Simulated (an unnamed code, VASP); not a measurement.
# BaSi2C2 in VASP and in the unnamed code

```
Ba Si C
1.0
     3.09521   -4.50288    0.00000
     3.09521    4.50288    0.00000
     0.00000    0.00000    4.05387
Ba Si C
1 2 2
Cartesian
  0.0000 0.0000 2.0269
  3.0952 -1.1431 2.0269
  3.0952 1.1431 2.0269
  3.7712 0.0000 0.0000
  2.4192 0.0000 0.0000
```

Alike in both runs: functional PBE; k mesh 8 × 8 × 10; occupations gaussian, width 0.1 eV; no spin polarisation.

The unnamed code relaxed the structure, and its values are those at the end. VASP's run is a single point on that final structure, the one shown.

|  | VASP | unnamed code |
| --- | --- | --- |
| version | VASP 6.6.1 | unnamed code |
| potentials or method | VASP PAW PBE potentials, release 64 (Ba_sv, Si, C) | scalar-relativistic, plane waves, PAW |
| plane-wave cutoff (eV) | 520 | 420 |
| valence electrons in the cell | 26 | 26 |

```tsv
	VASP	unnamed code	unnamed code less VASP
gap on the k mesh at the Fermi level (eV)	none	none	-
pressure (GPa)	0.4	0.0	-0.45
rms of the force components (eV/Å)	0.032	0.001	-0.0301
```

A gap of «none» marks a metal or a gap that the smearing closes. With one functional, cell and mesh, what is left measures potentials, basis and numerics.

Spin-orbit coupling is off throughout.

Cost of the runs:

|  | VASP | unnamed code |
| --- | --- | --- |
| wall time | not given | 190 s |
| run on | 1 core | 1 thread |
| processor | virtual AMD Turin | Arm Neoverse N1 |
| launch command | `mpirun -np 1 vasp_std > vasp.out` | `dft run input.yaml --threads 1 --pin off --max-ram 2560MiB --backend cpu --events-out ev --progress --plain --runs-dir out` |

Each run was timed once on a shared host, so it is rough. The unnamed code's time covers its whole relaxation, of 6 steps. The unnamed code was a development build.
